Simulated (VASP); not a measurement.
# Al2Zn (P-3m1) in VASP: further runs

The runs below take Al2Zn through single point, with LDA.

Everything below comes from runs of VASP 6.6.1. Logs are shortened: lines on timing, memory, paths and dates and some standing lists are left out, and cuts for length are marked.

## 1. The cell of the first run

Symmetry: P-3m1, No. 164, trigonal system. Conventional cell: a = 2.777 Å, b = 2.777 Å, c = 5.705 Å, α = 90.00°, β = 90.00°, γ = 120.00°. Within 3.3 Å of Al (site symmetry 3m) lie 3 Zn at 2.47 Å and 9 Al at 2.53 to 2.78 Å. Within 3.3 Å of Zn (site symmetry -3m) lie 6 Al at 2.47 Å and 6 Zn at 2.78 Å.

## 2. Single point, LDA (12.70 Å³/atom)

INCAR

```
SYSTEM = Al2Zn
PREC = Accurate
ENCUT = 520
EDIFF = 1E-6
ISMEAR = 0
SIGMA = 0.15
LREAL = .False.
LASPH = .True.
NELM = 100
ALGO = Fast
ISIF = 2
LWAVE = .False.
LCHARG = .True.
GGA = CA
LELF = .True.
LVHAR = .True.
NBANDS = 16
```

KPOINTS

```
Automatic mesh
0
Gamma
  18 18 8
  0 0 0
```

POSCAR

```
Al2Zn
1.0
    2.7770060502      0.0000000000      0.0000000000
   -1.3885030251      2.4049577860      0.0000000000
    0.0000000000      0.0000000000      5.7048035290
Al Zn
2 1
Direct
    0.3333333333      0.6666666667      0.3282219152
    0.6666666667      0.3333333333      0.6717780848
    0.0000000000      0.0000000000      0.0000000000
```

Potentials or basis: VASP PAW LDA potentials, release 64 (Al, Zn).

Launch:

```sh
$ cat potpaw_LDA.64/Al/POTCAR potpaw_LDA.64/Zn/POTCAR > POTCAR
$ mpirun -np 1 vasp_std > vasp.out
```

OUTCAR:

```text
SYSTEM = Al2Zn
   PREC = Accurate
   ENCUT = 520
   EDIFF = 1E-6
   ISMEAR = 0
   LREAL = .False.
   LASPH = .True.
   NELM = 100
   ISIF = 2
   GGA = CA

 ion  position               nearest neighbor table
   1  0.333  0.667  0.328-   3 2.47   3 2.47   3 2.47   2 2.53   2 2.53   2 2.53
   2  0.667  0.333  0.672-   3 2.47   3 2.47   3 2.47   1 2.53   1 2.53   1 2.53
   3  0.000  0.000  0.000-   1 2.47   2 2.47   2 2.47   1 2.47   2 2.47   1 2.47

  LATTYP: Found a hexagonal cell.
 ALAT       =     2.7770060502
 C/A-ratio  =     2.0543000000

  Lattice vectors:

 A1 = (   2.7770060502,   0.0000000000,   0.0000000000)
 A2 = (  -1.3885030251,   2.4049577860,   0.0000000000)
 A3 = (   0.0000000000,   0.0000000000,   5.7048035290)

Analysis of symmetry for initial positions (statically):
=====================================================================
 Subroutine PRICEL returns:
 Original cell was already a primitive cell.

 Routine SETGRP: Setting up the symmetry group for a
 hexagonal supercell.

 Subroutine GETGRP returns: Found 12 space group operations
 (whereof 12 operations were pure point group operations)
 out of a pool of 24 trial point group operations.

The static configuration has the point symmetry D_3d.

Analysis of symmetry for dynamics (positions and initial velocities):
=====================================================================
 Subroutine PRICEL returns:
 Original cell was already a primitive cell.

 Routine SETGRP: Setting up the symmetry group for a
 hexagonal supercell.

 Subroutine GETGRP returns: Found 12 space group operations
 (whereof 12 operations were pure point group operations)
 out of a pool of 24 trial point group operations.

The dynamic configuration has the point symmetry D_3d.

 Subroutine INISYM returns: Found 12 space group operations
 (whereof 12 operations are pure point group operations),
 and found     1 'primitive' translations

----------------------------------------------------------------------------------------

                                     Primitive cell

  volume of cell :      38.1000

  direct lattice vectors                    reciprocal lattice vectors
     2.777006050  0.000000000  0.000000000     0.360100044  0.207903857  0.000000000
    -1.388503025  2.404957786  0.000000000     0.000000000  0.415807714  0.000000000
     0.000000000  0.000000000  5.704803529     0.000000000  0.000000000  0.175290875

[... 81 lines left out ...]
   LSORBIT =      F    spin-orbit coupling
   LASPH  =      T    aspherical Exc in radial PAW
   ENCUT  =  520.0 eV  38.22 Ry    6.18 a.u.   5.16  5.16 10.61*2*pi/ulx,y,z
   NELM   =    100;   NELMIN=  2; NELMDL= -5     # of ELM steps
   EDIFF  = 0.1E-05   stopping-criterion for ELM
   LREAL  =      F    real-space projection
   EDIFFG = 0.1E-04   stopping-criterion for IOM
   NSW    =      0    number of steps for IOM
   IBRION =     -1    ionic relax: 0-MD 1-quasi-New 2-CG
   NFREE  =      0    steps in history (QN), initial steepest desc. (CG)
   ISIF   =      2    stress and relaxation
   ISYM   =      2    0-nonsym 1-usesym 2-fastsym
   POTIM  = 0.5000    time-step for ionic-motion
   TEBEG  =    0.0;   TEEND  =   0.0 temperature during run
   PSTRESS=    0.0 pullay stress
   NELECT =      18.0000    total number of electrons
   NUPDOWN=      -1.0000    fix difference up-down
   EMIN   =  10.00;   EMAX   =-10.00  energy-range for DOS
   EFERMI =   0.00;   METHOD = LEGACY
   ISMEAR =     0;   SIGMA  =   0.15  broadening in eV -4-tet -1-fermi 0-gaus
   EFERMI_NEDOS =   21; number of points for ismear=-14 and -15
   IALGO  =     68    algorithm
   IMIX   =      4    mixing-type and parameters
     AMIX     =   0.40;   BMIX     =  1.00
     AMIX_MAG =   1.60;   BMIX_MAG =  1.00
  volume/ion in A,a.u.               =      12.70        85.70
  Fermi-wavevector in a.u.,A,eV,Ry     =   1.275041  2.409477 22.119379  1.625728
  Thomas-Fermi vector in A             =   2.407775
   LORBIT       =      0    0 simple, 1 ext, 2 COOP (PROOUT), +10 PAW based schemes
   GGA     = CA    functional components
   LHFCALC =     F    Hartree Fock is set to
   AEXX    =    0.0000 exact exchange contribution
   IVDW    =     0    specifies the selected vdW correction
   LEPSILON=     F    determine dielectric tensor
   LRPA    =     F    only Hartree local field effects (RPA)
 non-spin polarized calculation
 RMM-DIIS sequential band-by-band and
 Gauss-broadening in eV      SIGMA  =   0.15
  energy-cutoff  :      520.00
  volume of cell :       38.10
 maximum number of plane-waves:      1042
 NGX is ok and might be reduce to    24

 number of electron      17.9999998 magnetization

 Free energy of the ion-electron system (eV)
  ---------------------------------------------------
  ext. energy  EPLUGINS =         0.00000000
  ---------------------------------------------------
  free energy    TOTEN  =        -9.53333044 eV

  energy without entropy =       -9.52189594  energy(sigma->0) =       -9.52761319

 E-fermi :   8.7953     XC(G=0): -11.8461

 val. band max:        8.7907735655   @ k =   0.2778   0.1111   0.5000
 cond. band min:       8.8051207448   @ k =   0.3889   0.1667   0.1250
 fundamental gap:      0.0143471792
 Fermi energy:         8.7953246756

 k-point     1 :       0.0000    0.0000    0.0000
  band No.  band energies     occupation
      1      -4.0299      2.00000
      2      -0.6443      2.00000
      3       0.1794      2.00000
      4       0.1794      2.00000
      5       0.4494      2.00000
      6       0.4494      2.00000
[... 433 lines left out ...]
      3      -0.0009      2.00000
      4       0.2411      2.00000
      5       0.6239      2.00000
      6       1.8248      2.00000
[... 8 lines left out ...]
     15      18.0168      0.00000
     16      19.1945      0.00000

 [... further k-points ...]
[... 5 lines left out ...]
  --------------------------------------------------------------------------------------
  -------------------------------------------------------------------------------------
  Total        5.2600859      5.2600859      8.8487332      0.0000000      0.0000000      0.0000000
  in kB      221.1965971    221.1965971    372.1060306      0.0000000      0.0000000      0.0000000
  external PRESSURE =     271.4997416 kB  Pullay stress =       0.0000000 kB

 VOLUME and BASIS-vectors are now :
 -----------------------------------------------------------------------------
  energy-cutoff  :      520.00
  volume of cell :       38.10
      direct lattice vectors                 reciprocal lattice vectors
     2.777006050  0.000000000  0.000000000     0.360100044  0.207903857  0.000000000
    -1.388503025  2.404957786  0.000000000     0.000000000  0.415807714  0.000000000
     0.000000000  0.000000000  5.704803529     0.000000000  0.000000000  0.175290875

 POSITION                                       TOTAL-FORCE (eV/Angst)
 -----------------------------------------------------------------------------------
     -0.00000      1.60331      1.87244         0.000000      0.000000     -0.183530
      1.38850      0.80165      3.83236        -0.000000      0.000000      0.183530
      0.00000      0.00000      0.00000        -0.000000      0.000000      0.000000
 -----------------------------------------------------------------------------------
    total drift:                               -0.000000      0.000000      0.000000

  FREE ENERGIE OF THE ION-ELECTRON SYSTEM (eV)
  ---------------------------------------------------
  free  energy   TOTEN  =        -9.5333304358 eV

  energy  without entropy=       -9.5218959353  energy(sigma->0) =       -9.52761319
```

Wall time 74 s (1 thread of AMD EPYC 9R45 (Zen 5), shared host); peak memory 0.23 GiB.

What came out:

| Quantity | Value |
| --- | --- |
| Free energy | -9.5333 eV |
| Pressure | 27.1 GPa |
| Largest force | 0.184 eV/Å |
| Band gap on the k mesh | zero (bands 9 and 10 overlap by 6.66 eV) |

Forces on the atoms (eV/Å):
```
Al   0.000  0.000 -0.184
Al   0.000  0.000  0.184
Zn   0.000  0.000  0.000
```

Caveat: the stress differs along the axes, from 22 to 37 GPa.

## 3. Single point, LDA (12.70 Å³/atom)

INCAR: that of step 2 with these lines changed.

```diff
@@ -12,6 +12,3 @@
 LWAVE = .False.
-LCHARG = .True.
-GGA = CA
-LELF = .True.
-LVHAR = .True.
+LCHARG = .False.
 NBANDS = 16
```

KPOINTS is that of step 2.

POSCAR

```
Al2Zn
1.0
    2.4597266343      0.0000000000      0.0000000000
   -1.2298633172      2.1301857517      0.0000000000
    0.0000000000      0.0000000000      7.2714438765
Al Zn
2 1
Direct
    0.3333333333      0.6666666667      0.3282219152
    0.6666666667      0.3333333333      0.6717780848
    0.0000000000      0.0000000000      0.0000000000
```

Potentials or basis: VASP PAW LDA potentials, release 64 (Al, Zn).

Launch:

```sh
$ cat potpaw_LDA.64/Al/POTCAR potpaw_LDA.64/Zn/POTCAR > POTCAR
$ mpirun -np 1 vasp_std > vasp.out
```

Wall time 60 s (1 thread of AMD EPYC 9R45 (Zen 5), shared host); peak memory 0.23 GiB.

It converged, with:

- Free energy: -9.2269 eV
- Pressure: 30.6 GPa
- Largest force: 0.127 eV/Å
- Band gap on the k mesh: zero (bands 9 and 10 overlap by 2.80 eV)

Forces on the atoms (eV/Å):
```
Al   0.000  0.000  0.127
Al   0.000  0.000 -0.127
Zn   0.000  0.000  0.000
```

Stress tensor (GPa, compression positive):
```
41.83  0.00  0.00
 0.00 41.83  0.00
 0.00  0.00  8.12
```

Levels at points of the mesh, in eV from the Fermi level:
```tsv
k point	band 5	band 6	band 7	band 8	band 9	band 10	band 11	band 12	band 13	band 14
(0.00, 0.00, 0.00)	-8.55	-8.53	-7.81	-7.81	-1.80	-0.97	11.31	11.50	15.53	15.53
(0.50, 0.00, 0.00)	-7.40	-4.76	-4.67	-2.92	-1.83	-1.06	-0.14	5.45	5.69	6.72
(0.00, 0.00, 0.50)	-8.55	-7.81	-7.81	-6.17	-5.97	4.01	5.08	15.65	15.65	16.04
(0.50, 0.00, 0.50)	-7.40	-4.85	-4.09	-3.77	-2.66	1.18	1.43	2.23	2.73	9.85
```

Caveat: the stress differs along the axes, from 8 to 42 GPa.

(Continued in part 2 of 2.)

The gap in the log of VASP goes by the Fermi energy; the results here count the filled bands.